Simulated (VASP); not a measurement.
# Ti (P6_3/mmc) in VASP: single point with LDA

Aim: the single point of Ti with LDA.

All numbers are computed with VASP 6.6.1; they aren't measurements. Logs are shortened: lines on timing, memory, paths and dates and some standing lists are left out, and cuts for length are marked.

## (1) The cell of the first run

It takes space group P6_3/mmc (No. 194, hexagonal). Conventional cell: a = 2.868 Å, b = 2.868 Å, c = 4.523 Å, α = 90.00°, β = 90.00°, γ = 120.00°. Ti (site symmetry -6m2) has 12 Ti at 2.80 to 2.87 Å within 3.7 Å.

## (2) Single point, LDA

INCAR reads:

```
PREC = Accurate ; ENCUT = 500
EDIFF = 1E-6 ; ISMEAR = 0
SIGMA = 0.1 ; LREAL = False
LASPH = True ; NELM = 120
ALGO = Normal ; ISIF = 2
LWAVE = False ; LCHARG = True
GGA = CA ; LELF = True
LVHAR = True ; NBANDS = 19
GGA_COMPAT = False
```

KPOINTS reads:

```
Automatic mesh
0
Gamma
  9 9 4
```

POSCAR reads:

```
Ti
1.0
    2.8679659874      0.0000000000      0.0000000000
   -1.4339829937      2.4837314023      0.0000000000
    0.0000000000      0.0000000000      4.5232344970
Ti
2
Direct
    0.3333333333      0.6666666667      0.2500000000
    0.6666666667      0.3333333333      0.7500000000
```

Potentials or basis: VASP PAW LDA potentials, release 64 (Ti_sv).

Started as:

```console
$ cat potpaw_LDA.64/Ti_sv/POTCAR > POTCAR
$ mpirun -np 1 vasp_std > vasp.out
```

OUTCAR:

```text
PREC = Accurate
   ENCUT = 500
   EDIFF = 1E-6
   ISMEAR = 0
   LREAL = False
   LASPH = True
   NELM = 120
   ISIF = 2
   GGA = CA

 ion  position               nearest neighbor table
   1  0.333  0.667  0.250-   2 2.80   2 2.80   2 2.80   2 2.80   2 2.80   2 2.80
   2  0.667  0.333  0.750-   1 2.80   1 2.80   1 2.80   1 2.80   1 2.80   1 2.80

  LATTYP: Found a hexagonal cell.
 ALAT       =     2.8679659874
 C/A-ratio  =     1.5771576500

  Lattice vectors:

 A1 = (   2.8679659874,   0.0000000000,   0.0000000000)
 A2 = (  -1.4339829937,   2.4837314023,   0.0000000000)
 A3 = (   0.0000000000,   0.0000000000,   4.5232344970)

Analysis of symmetry for initial positions (statically):
=====================================================================
 Subroutine PRICEL returns:
 Original cell was already a primitive cell.

 Routine SETGRP: Setting up the symmetry group for a
 hexagonal supercell.

 Subroutine GETGRP returns: Found 24 space group operations
 (whereof 12 operations were pure point group operations)
 out of a pool of 24 trial point group operations.

The static configuration has the point symmetry D_3d.
 The point group associated with its full space group is D_6h.

Analysis of symmetry for dynamics (positions and initial velocities):
=====================================================================
 Subroutine PRICEL returns:
 Original cell was already a primitive cell.

 Routine SETGRP: Setting up the symmetry group for a
 hexagonal supercell.

 Subroutine GETGRP returns: Found 24 space group operations
 (whereof 12 operations were pure point group operations)
 out of a pool of 24 trial point group operations.

The dynamic configuration has the point symmetry D_3d.
 The point group associated with its full space group is D_6h.

 Subroutine INISYM returns: Found 24 space group operations
 (whereof 12 operations are pure point group operations),
 and found     1 'primitive' translations

----------------------------------------------------------------------------------------

                                     Primitive cell

  volume of cell :      32.2202

  direct lattice vectors                    reciprocal lattice vectors
     2.867965987  0.000000000  0.000000000     0.348679170  0.201310013  0.000000000
    -1.433982994  2.483731402  0.000000000     0.000000000  0.402620025  0.000000000
     0.000000000  0.000000000  4.523234497     0.000000000  0.000000000  0.221080733

  length of vectors
     2.867965987  2.867965987  4.523234497     0.402620025  0.402620025  0.221080733

  position of ions in fractional coordinates (direct lattice)
     0.333333333  0.666666667  0.250000000
     0.666666667  0.333333333  0.750000000

  ion indices of the primitive-cell ions
   primitive index   ion index
                 1           1
                 2           2

----------------------------------------------------------------------------------------

 KPOINTS: Automatic mesh

Automatic generation of k-mesh.
 Grid dimensions read from file:
 generate k-points for:    9    9    4

 Generating k-lattice:

  Cartesian coordinates                     Fractional coordinates (reciprocal lattice)
     0.038742130  0.022367779  0.000000000     0.111111111  0.000000000  0.000000000
     0.000000000  0.044735558  0.000000000     0.000000000  0.111111111  0.000000000
     0.000000000  0.000000000  0.055270183     0.000000000  0.000000000  0.250000000

  Length of vectors
     0.044735558  0.044735558  0.055270183

  Shift w.r.t. Gamma in fractional coordinates (k-lattice)
     0.000000000  0.000000000  0.000000000

 Subroutine IBZKPT returns following result:
 ===========================================

 Found     36 irreducible k-points:

 Following reciprocal coordinates:
            Coordinates               Weight
  0.000000  0.000000  0.000000      1.000000
  0.111111  0.000000  0.000000      6.000000
  0.222222 -0.000000  0.000000      6.000000
  0.333333  0.000000  0.000000      6.000000
  0.444444 -0.000000  0.000000      6.000000
  0.111111  0.111111  0.000000      6.000000
[... 16 lines left out ...]
  0.333333  0.222222  0.250000     24.000000
  0.333333  0.333333  0.250000      4.000000
 [... further k-points ...]
   k-points           NKPTS =     36   k-points in BZ     NKDIM =     36   number of bands    NBANDS=     19
   number of dos      NEDOS =    301   number of ions     NIONS =      2
   total plane-waves  NPLWV =  20736
   dimension x,y,z NGX =    24 NGY =   24 NGZ =   36
   dimension x,y,z NGXF=    48 NGYF=   48 NGZF=   72
   ions per type =               2
   NGX,Y,Z   is equivalent  to a cutoff of  13.91, 13.91, 13.23 a.u.
   NGXF,Y,Z  is equivalent  to a cutoff of  27.82, 27.82, 26.46 a.u.
 SYSTEM =  unknown system
   PREC   = accura    normal or accurate (medium, high low for compatibility)
   ISTART =      0    job   : 0-new  1-cont  2-samecut
   ICHARG =      2    charge: 1-file 2-atom 10-const
   ISPIN  =      1    spin polarized calculation?
   LNONCOLLINEAR =      F non collinear calculations
   LSORBIT =      F    spin-orbit coupling
   LASPH  =      T    aspherical Exc in radial PAW
   ENCUT  =  500.0 eV  36.75 Ry    6.06 a.u.   5.23  5.23  8.25*2*pi/ulx,y,z
   NELM   =    120;   NELMIN=  2; NELMDL= -5     # of ELM steps
   EDIFF  = 0.1E-05   stopping-criterion for ELM
   LREAL  =      F    real-space projection
   EDIFFG = 0.1E-04   stopping-criterion for IOM
   NSW    =      0    number of steps for IOM
   IBRION =     -1    ionic relax: 0-MD 1-quasi-New 2-CG
   NFREE  =      0    steps in history (QN), initial steepest desc. (CG)
   ISIF   =      2    stress and relaxation
   ISYM   =      2    0-nonsym 1-usesym 2-fastsym
   POTIM  = 0.5000    time-step for ionic-motion
   TEBEG  =    0.0;   TEEND  =   0.0 temperature during run
   PSTRESS=    0.0 pullay stress
   NELECT =      24.0000    total number of electrons
   NUPDOWN=      -1.0000    fix difference up-down
   EMIN   =  10.00;   EMAX   =-10.00  energy-range for DOS
   EFERMI =   0.00;   METHOD = LEGACY
   ISMEAR =     0;   SIGMA  =   0.10  broadening in eV -4-tet -1-fermi 0-gaus
   EFERMI_NEDOS =   21; number of points for ismear=-14 and -15
   IALGO  =     38    algorithm
   IMIX   =      4    mixing-type and parameters
     AMIX     =   0.40;   BMIX     =  1.00
     AMIX_MAG =   1.60;   BMIX_MAG =  1.00
  volume/ion in A,a.u.               =      16.11       108.72
  Fermi-wavevector in a.u.,A,eV,Ry     =   1.484007  2.804367 29.963802  2.202277
  Thomas-Fermi vector in A             =   2.597598
   LORBIT       =      0    0 simple, 1 ext, 2 COOP (PROOUT), +10 PAW based schemes
   GGA     = CA    functional components
   LHFCALC =     F    Hartree Fock is set to
   AEXX    =    0.0000 exact exchange contribution
   IVDW    =     0    specifies the selected vdW correction
   LEPSILON=     F    determine dielectric tensor
   LRPA    =     F    only Hartree local field effects (RPA)
 non-spin polarized calculation
 Gauss-broadening in eV      SIGMA  =   0.10
  energy-cutoff  :      500.00
  volume of cell :       32.22
 maximum number of plane-waves:       829
 NGX is ok and might be reduce to    24

 number of electron      24.0000002 magnetization

 Free energy of the ion-electron system (eV)
  ---------------------------------------------------
  ext. energy  EPLUGINS =         0.00000000
  ---------------------------------------------------
  free energy    TOTEN  =       -17.11519759 eV

  energy without entropy =      -17.10656948  energy(sigma->0) =      -17.11088353

 E-fermi :   8.8761     XC(G=0): -12.1499

 val. band max:        8.8700304621   @ k =   0.2222   0.2222   0.5000
 cond. band min:       8.9490563744   @ k =   0.3333   0.3333   0.2500
 fundamental gap:      0.0790259122
 Fermi energy:         8.8760522198

 k-point     1 :       0.0000    0.0000    0.0000
  band No.  band energies     occupation
      1     -47.1486      2.00000
      2     -46.9503      2.00000
      3     -24.2243      2.00000
      4     -23.3958      2.00000
      5     -23.3958      2.00000
      6     -23.2873      2.00000
[... 11 lines left out ...]
     18      10.5940      0.00000
     19      12.3228      0.00000

 k-point     2 :       0.1111    0.0000    0.0000
  band No.  band energies     occupation
      1     -47.1317      2.00000
      2     -46.9439      2.00000
      3     -24.1890      2.00000
      4     -23.4671      2.00000
      5     -23.4195      2.00000
      6     -23.3368      2.00000
[... 11 lines left out ...]
     18      10.4816      0.00000
     19      12.4317      0.00000

 k-point     3 :       0.2222   -0.0000    0.0000
  band No.  band energies     occupation
      1     -47.0870      2.00000
      2     -46.9292      2.00000
      3     -24.0920      2.00000
      4     -23.6496      2.00000
      5     -23.5165      2.00000
      6     -23.4766      2.00000
[... 11 lines left out ...]
     18      11.1284      0.00000
     19      12.6179      0.00000

 k-point     4 :       0.3333    0.0000    0.0000
  band No.  band energies     occupation
      1     -47.0312      2.00000
      2     -46.9171      2.00000
      3     -23.9593      2.00000
      4     -23.8591      2.00000
      5     -23.7099      2.00000
      6     -23.5380      2.00000
[... 407 lines left out ...]
     18      12.5992      0.00000
     19      13.2640      0.00000

 k-point    23 :       0.3333    0.2222    0.2500
  band No.  band energies     occupation
      1     -46.9577      2.00000
      2     -46.9261      2.00000
      3     -23.9929      2.00000
      4     -23.9167      2.00000
      5     -23.7490      2.00000
      6     -23.5966      2.00000
[... 11 lines left out ...]
     18      12.7251      0.00000
     19      14.4159      0.00000

 k-point    24 :       0.3333    0.3333    0.2500
  band No.  band energies     occupation
      1     -46.9359      2.00000
      2     -46.9359      2.00000
      3     -23.9078      2.00000
      4     -23.9078      2.00000
      5     -23.8556      2.00000
      6     -23.6377      2.00000
[... 11 lines left out ...]
     18      12.3196      0.00000
     19      16.0577      0.00000

 [... further k-points ...]

------------------------ aborting loop because EDIFF is reached ----------------------------------------

  FORCE on cell =-STRESS in cart. coord.  units (eV):
  Direction    XX          YY          ZZ          XY          YZ          ZX
  --------------------------------------------------------------------------------------
  -------------------------------------------------------------------------------------
  Total       -0.0400973     -0.0400973     -0.0578359      0.0000000     -0.0000000      0.0000000
  in kB       -1.9938751     -1.9938751     -2.8759429      0.0000000     -0.0000000      0.0000000
  external PRESSURE =      -2.2878977 kB  Pullay stress =       0.0000000 kB

 VOLUME and BASIS-vectors are now :
 -----------------------------------------------------------------------------
  energy-cutoff  :      500.00
  volume of cell :       32.22
      direct lattice vectors                 reciprocal lattice vectors
     2.867965987  0.000000000  0.000000000     0.348679170  0.201310013  0.000000000
    -1.433982994  2.483731402  0.000000000     0.000000000  0.402620025  0.000000000
     0.000000000  0.000000000  4.523234497     0.000000000  0.000000000  0.221080733

 POSITION                                       TOTAL-FORCE (eV/Angst)
 -----------------------------------------------------------------------------------
     -0.00000      1.65582      1.13081         0.000000     -0.000000      0.000000
      1.43398      0.82791      3.39243        -0.000000      0.000000      0.000000
 -----------------------------------------------------------------------------------
    total drift:                               -0.000000      0.000000     -0.000000

  FREE ENERGIE OF THE ION-ELECTRON SYSTEM (eV)
  ---------------------------------------------------
  free  energy   TOTEN  =       -17.1151975893 eV

  energy  without entropy=      -17.1065694773  energy(sigma->0) =      -17.11088353
```

Run time: 25 s. Hardware: 1 thread of Intel Xeon 8481C, shared host; peak memory 0.14 GiB.

What came out:

| Item | Value |
| --- | --- |
| Free energy | -17.1152 eV |
| Pressure | -0.2 GPa |
| Band gap on the k mesh | zero (bands 12 and 13 overlap by 0.92 eV) |

Stress tensor (GPa, compression positive):
```
-0.20  0.00  0.00
 0.00 -0.20  0.00
 0.00  0.00 -0.29
```

Levels at points of the mesh, in eV from the Fermi level:
| k point | band 10 | band 11 | band 12 | band 13 | band 14 | band 15 |
| --- | --- | --- | --- | --- | --- | --- |
| (0.00, 0.00, 0.00) | -2.83 | 0.80 | 0.80 | 0.98 | 1.19 | 1.37 |
| (0.00, 0.00, 0.50) | -4.29 | 0.14 | 0.14 | 0.69 | 0.69 | 0.69 |

The gap in the log of VASP goes by the Fermi energy; the results here count the filled bands.